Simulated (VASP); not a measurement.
# Sn5As (P4/mmm) in VASP: single point with PBE

Aim: the single point of Sn5As with PBE.

All numbers are computed with VASP 6.6.1; they aren't measurements. Logs are shortened: lines on timing, memory, paths and dates and some standing lists are left out, and cuts for length are marked.

## 1. The cell of the first run

It takes space group P4/mmm (No. 123, tetragonal). Conventional cell: a = 3.355 Å, b = 3.355 Å, c = 13.807 Å, α = 90.00°, β = 90.00°, γ = 90.00°. Sn (site symmetry 4mm) has 12 Sn at 3.31 to 3.49 Å within 4.4 Å. Within 4.1 Å of Sn (site symmetry 4mm) lie 4 As at 3.13 Å and 9 Sn at 3.35 to 4.07 Å. Within 4.4 Å of Sn (site symmetry 4/mmm) lie 12 Sn at 3.31 to 3.35 Å. Within 4.1 Å of As (site symmetry 4/mmm) lie 8 Sn at 3.13 Å and 4 As at 3.35 Å.

The cell was generated, and may not be a known phase.

## 2. Single point, PBE

INCAR

```
SYSTEM = Sn5As
PREC = Accurate
ENCUT = 500
EDIFF = 1E-6
ISMEAR = 0
SIGMA = 0.2
LREAL = .FALSE.
LASPH = .TRUE.
NELM = 120
ALGO = Normal
ISIF = 2
LWAVE = .FALSE.
LCHARG = .FALSE.
GGA = PE
NBANDS = 46
GGA_COMPAT = .FALSE.
```

KPOINTS

```
regular mesh
0
G
  5 5 1
  0 0 0
```

POSCAR

```
Sn5As
1.0
    3.3547266020      0.0000000000      0.0000000000
    0.0000000000      3.3547266020      0.0000000000
    0.0000000000      0.0000000000     13.8068050540
Sn As
5 1
Direct
    0.5000000000      0.5000000000      0.3327096929
    0.5000000000      0.5000000000      0.6672903071
    0.0000000000      0.0000000000      0.1475119069
    0.0000000000      0.0000000000      0.8524880931
    0.0000000000      0.0000000000      0.5000000000
    0.5000000000      0.5000000000      0.0000000000
```

Potentials or basis: VASP PAW PBE potentials, release 64 (Sn_d, As).

On the command line:

```
$ cat potpaw_PBE.64/Sn_d/POTCAR potpaw_PBE.64/As/POTCAR > POTCAR
$ mpirun -np 1 vasp_std > vasp.out
```

OUTCAR:

```text
SYSTEM = Sn5As
   PREC = Accurate
   ENCUT = 500
   EDIFF = 1E-6
   ISMEAR = 0
   LREAL = .FALSE.
   LASPH = .TRUE.
   NELM = 120
   ISIF = 2
   GGA = PE

 ion  position               nearest neighbor table
   1  0.500  0.500  0.333-   5 3.31   5 3.31   5 3.31   5 3.31   3 3.49   3 3.49   3 3.49   3 3.49

   2  0.500  0.500  0.667-   5 3.31   5 3.31   5 3.31   5 3.31   4 3.49   4 3.49   4 3.49   4 3.49

   3  0.000  0.000  0.148-   6 3.13   6 3.13   6 3.13   6 3.13   1 3.49   1 3.49   1 3.49   1 3.49

   4  0.000  0.000  0.852-   6 3.13   6 3.13   6 3.13   6 3.13   2 3.49   2 3.49   2 3.49   2 3.49

   5  0.000  0.000  0.500-   1 3.31   1 3.31   1 3.31   1 3.31   2 3.31   2 3.31   2 3.31   2 3.31

   6  0.500  0.500  0.000-   3 3.13   4 3.13   3 3.13   4 3.13   3 3.13   4 3.13   3 3.13   4 3.13

  LATTYP: Found a simple tetragonal cell.
 ALAT       =     3.3547266020
 C/A-ratio  =     4.1156274988

  Lattice vectors:

 A1 = (   3.3547266020,   0.0000000000,   0.0000000000)
 A2 = (   0.0000000000,   3.3547266020,   0.0000000000)
 A3 = (   0.0000000000,   0.0000000000,  13.8068050540)

Analysis of symmetry for initial positions (statically):
=====================================================================
 Subroutine PRICEL returns:
 Original cell was already a primitive cell.

 Routine SETGRP: Setting up the symmetry group for a
 simple tetragonal supercell.

 Subroutine GETGRP returns: Found 16 space group operations
 (whereof 16 operations were pure point group operations)
 out of a pool of 16 trial point group operations.

The static configuration has the point symmetry D_4h.

Analysis of symmetry for dynamics (positions and initial velocities):
=====================================================================
 Subroutine PRICEL returns:
 Original cell was already a primitive cell.

 Routine SETGRP: Setting up the symmetry group for a
 simple tetragonal supercell.

 Subroutine GETGRP returns: Found 16 space group operations
 (whereof 16 operations were pure point group operations)
 out of a pool of 16 trial point group operations.

The dynamic configuration has the point symmetry D_4h.

 Subroutine INISYM returns: Found 16 space group operations
 (whereof 16 operations are pure point group operations),
 and found     1 'primitive' translations

----------------------------------------------------------------------------------------

                                     Primitive cell

  volume of cell :     155.3844

  direct lattice vectors                    reciprocal lattice vectors
     3.354726602  0.000000000  0.000000000     0.298086884  0.000000000  0.000000000
     0.000000000  3.354726602  0.000000000     0.000000000  0.298086884  0.000000000
     0.000000000  0.000000000 13.806805054     0.000000000  0.000000000  0.072428052

  length of vectors
     3.354726602  3.354726602 13.806805054     0.298086884  0.298086884  0.072428052

  position of ions in fractional coordinates (direct lattice)
     0.500000000  0.500000000  0.332709693
     0.500000000  0.500000000  0.667290307
     0.000000000  0.000000000  0.147511907
     0.000000000  0.000000000  0.852488093
     0.000000000  0.000000000  0.500000000
     0.500000000  0.500000000  0.000000000

  ion indices of the primitive-cell ions
   primitive index   ion index
                 1           1
                 2           2
                 3           3
                 4           4
                 5           5
                 6           6

----------------------------------------------------------------------------------------

 KPOINTS: regular mesh

Automatic generation of k-mesh.
 Grid dimensions read from file:
 generate k-points for:    5    5    1

 Generating k-lattice:

  Cartesian coordinates                     Fractional coordinates (reciprocal lattice)
     0.059617377  0.000000000  0.000000000     0.200000000  0.000000000  0.000000000
     0.000000000  0.059617377  0.000000000     0.000000000  0.200000000  0.000000000
     0.000000000  0.000000000  0.072428052     0.000000000  0.000000000  1.000000000

  Length of vectors
     0.059617377  0.059617377  0.072428052

  Shift w.r.t. Gamma in fractional coordinates (k-lattice)
     0.000000000  0.000000000  0.000000000

 Subroutine IBZKPT returns following result:
 ===========================================

 Found      6 irreducible k-points:

 Following reciprocal coordinates:
            Coordinates               Weight
  0.000000  0.000000  0.000000      1.000000
  0.200000  0.000000  0.000000      4.000000
  0.400000  0.000000  0.000000      4.000000
  0.200000  0.200000  0.000000      4.000000
  0.400000  0.200000  0.000000      8.000000
  0.400000  0.400000  0.000000      4.000000
   k-points           NKPTS =      6   k-points in BZ     NKDIM =      6   number of bands    NBANDS=     46
   number of dos      NEDOS =    301   number of ions     NIONS =      6
   total plane-waves  NPLWV =  62208
   dimension x,y,z NGX =    24 NGY =   24 NGZ =  108
   dimension x,y,z NGXF=    48 NGYF=   48 NGZF=  216
   ions per type =               5   1
   NGX,Y,Z   is equivalent  to a cutoff of  11.89, 11.89, 13.00 a.u.
   NGXF,Y,Z  is equivalent  to a cutoff of  23.79, 23.79, 26.01 a.u.
 SYSTEM =  Sn5As
   PREC   = accura    normal or accurate (medium, high low for compatibility)
   ISTART =      0    job   : 0-new  1-cont  2-samecut
   ICHARG =      2    charge: 1-file 2-atom 10-const
   ISPIN  =      1    spin polarized calculation?
   LNONCOLLINEAR =      F non collinear calculations
   LSORBIT =      F    spin-orbit coupling
   LASPH  =      T    aspherical Exc in radial PAW
   ENCUT  =  500.0 eV  36.75 Ry    6.06 a.u.   6.12  6.12 25.17*2*pi/ulx,y,z
   NELM   =    120;   NELMIN=  2; NELMDL= -5     # of ELM steps
   EDIFF  = 0.1E-05   stopping-criterion for ELM
   LREAL  =      F    real-space projection
   EDIFFG = 0.1E-04   stopping-criterion for IOM
   NSW    =      0    number of steps for IOM
   IBRION =     -1    ionic relax: 0-MD 1-quasi-New 2-CG
   NFREE  =      0    steps in history (QN), initial steepest desc. (CG)
   ISIF   =      2    stress and relaxation
   ISYM   =      2    0-nonsym 1-usesym 2-fastsym
   POTIM  = 0.5000    time-step for ionic-motion
   TEBEG  =    0.0;   TEEND  =   0.0 temperature during run
   PSTRESS=    0.0 pullay stress
   NELECT =      75.0000    total number of electrons
   NUPDOWN=      -1.0000    fix difference up-down
   EMIN   =  10.00;   EMAX   =-10.00  energy-range for DOS
   EFERMI =   0.00;   METHOD = LEGACY
   ISMEAR =     0;   SIGMA  =   0.20  broadening in eV -4-tet -1-fermi 0-gaus
   EFERMI_NEDOS =   21; number of points for ismear=-14 and -15
   IALGO  =     38    algorithm
   IMIX   =      4    mixing-type and parameters
     AMIX     =   0.40;   BMIX     =  1.00
     AMIX_MAG =   1.60;   BMIX_MAG =  1.00
  volume/ion in A,a.u.               =      25.90       174.76
  Fermi-wavevector in a.u.,A,eV,Ry     =   1.284181  2.426749 22.437637  1.649120
  Thomas-Fermi vector in A             =   2.416390
   LORBIT       =      0    0 simple, 1 ext, 2 COOP (PROOUT), +10 PAW based schemes
   GGA     = PE    functional components
   LHFCALC =     F    Hartree Fock is set to
   AEXX    =    0.0000 exact exchange contribution
   IVDW    =     0    specifies the selected vdW correction
   LEPSILON=     F    determine dielectric tensor
   LRPA    =     F    only Hartree local field effects (RPA)
 non-spin polarized calculation
 Gauss-broadening in eV      SIGMA  =   0.20
  energy-cutoff  :      500.00
  volume of cell :      155.38
 maximum number of plane-waves:      3968
   NGX = 13   NGY = 13   NGZ = 51

 number of electron      74.9999977 magnetization

 Free energy of the ion-electron system (eV)
  ---------------------------------------------------
  ext. energy  EPLUGINS =         0.00000000
  ---------------------------------------------------
  free energy    TOTEN  =       -23.46704854 eV

  energy without entropy =      -23.41323502  energy(sigma->0) =      -23.44014178

 E-fermi :   7.9323     XC(G=0): -10.4019

 val. band max:        7.9194767165   @ k =   0.2000   0.2000   0.0000
 cond. band min:       8.0650297231   @ k =   0.0000   0.0000   0.0000
 fundamental gap:      0.1455530066
 Fermi energy:         7.9323371951

 k-point     1 :       0.0000    0.0000    0.0000
  band No.  band energies     occupation
      1     -13.9363      2.00000
      2     -13.9357      2.00000
      3     -13.8718      2.00000
      4     -13.8604      2.00000
      5     -13.8028      2.00000
      6     -13.8028      2.00000
[... 38 lines left out ...]
     45      13.0258      0.00000
     46      13.0272      0.00000

 k-point     2 :       0.2000    0.0000    0.0000
  band No.  band energies     occupation
      1     -13.9074      2.00000
      2     -13.9056      2.00000
      3     -13.8481      2.00000
      4     -13.8375      2.00000
      5     -13.8235      2.00000
      6     -13.8178      2.00000
[... 38 lines left out ...]
     45      12.9461      0.00000
     46      13.2896      0.00000

 k-point     3 :       0.4000    0.0000    0.0000
  band No.  band energies     occupation
      1     -13.8898      2.00000
      2     -13.8851      2.00000
      3     -13.8564      2.00000
      4     -13.8473      2.00000
      5     -13.8110      2.00000
      6     -13.8103      2.00000
[... 38 lines left out ...]
     45      13.1768      0.00000
     46      13.3626      0.00000

 k-point     4 :       0.2000    0.2000    0.0000
  band No.  band energies     occupation
      1     -13.8599      2.00000
      2     -13.8594      2.00000
      3     -13.8425      2.00000
      4     -13.8307      2.00000
      5     -13.8213      2.00000
      6     -13.8212      2.00000
[... 38 lines left out ...]
     45      11.9395      0.00000
     46      12.3989      0.00000

 k-point     5 :       0.4000    0.2000    0.0000
  band No.  band energies     occupation
      1     -13.8546      2.00000
      2     -13.8463      2.00000
      3     -13.8438      2.00000
      4     -13.8370      2.00000
      5     -13.8318      2.00000
      6     -13.8305      2.00000
[... 38 lines left out ...]
     45      11.2568      0.00000
     46      11.4773      0.00000

 k-point     6 :       0.4000    0.4000    0.0000
  band No.  band energies     occupation
      1     -13.8665      2.00000
      2     -13.8638      2.00000
      3     -13.8511      2.00000
      4     -13.8508      2.00000
      5     -13.8460      2.00000
      6     -13.8449      2.00000
[... 38 lines left out ...]
     45       9.0824      0.00000
     46       9.9380      0.00000

------------------------ aborting loop because EDIFF is reached ----------------------------------------

  FORCE on cell =-STRESS in cart. coord.  units (eV):
  Direction    XX          YY          ZZ          XY          YZ          ZX
  --------------------------------------------------------------------------------------
  -------------------------------------------------------------------------------------
  Total       -0.0605499     -0.0605499     -0.0962474      0.0000000      0.0000000      0.0000000
  in kB       -0.6243330     -0.6243330     -0.9924127      0.0000000      0.0000000      0.0000000
  external PRESSURE =      -0.7470262 kB  Pullay stress =       0.0000000 kB

 VOLUME and BASIS-vectors are now :
 -----------------------------------------------------------------------------
  energy-cutoff  :      500.00
  volume of cell :      155.38
      direct lattice vectors                 reciprocal lattice vectors
     3.354726602  0.000000000  0.000000000     0.298086884  0.000000000  0.000000000
     0.000000000  3.354726602  0.000000000     0.000000000  0.298086884  0.000000000
     0.000000000  0.000000000 13.806805054     0.000000000  0.000000000  0.072428052

 POSITION                                       TOTAL-FORCE (eV/Angst)
 -----------------------------------------------------------------------------------
      1.67736      1.67736      4.59366         0.000000      0.000000      0.024348
      1.67736      1.67736      9.21315        -0.000000      0.000000     -0.024348
      0.00000      0.00000      2.03667         0.000000     -0.000000      0.071807
      0.00000      0.00000     11.77014         0.000000     -0.000000     -0.071807
      0.00000      0.00000      6.90340         0.000000     -0.000000      0.000000
      1.67736      1.67736      0.00000         0.000000     -0.000000      0.000000
 -----------------------------------------------------------------------------------
    total drift:                                0.000000     -0.000000     -0.000000

  FREE ENERGIE OF THE ION-ELECTRON SYSTEM (eV)
  ---------------------------------------------------
  free  energy   TOTEN  =       -23.4670485366 eV

  energy  without entropy=      -23.4132350245  energy(sigma->0) =      -23.44014178
```

Wall time 39 s (1 thread of Intel Xeon (Emerald Rapids), shared host); peak memory 0.24 GiB.

What came out:

```
Free energy            : -23.4670 eV
Pressure               : -0.1 GPa
Largest force          : 0.072 eV/Å
Band gap on the k mesh : zero (an odd number of electrons rules out a gap without spin polarisation)
```

Forces on the atoms (eV/Å):
```
Sn   0.000  0.000  0.024
Sn   0.000  0.000 -0.024
Sn   0.000  0.000  0.072
Sn   0.000  0.000 -0.072
Sn   0.000  0.000  0.000
As   0.000  0.000  0.000
```

Caveat: the k points lie up to 0.46 Å⁻¹ apart, too coarse for converged energies and pressures of a metal; spin-orbit coupling is left out, which moves the levels of the heavy elements.

The gap in the log of VASP goes by the Fermi energy; the results here count the filled bands.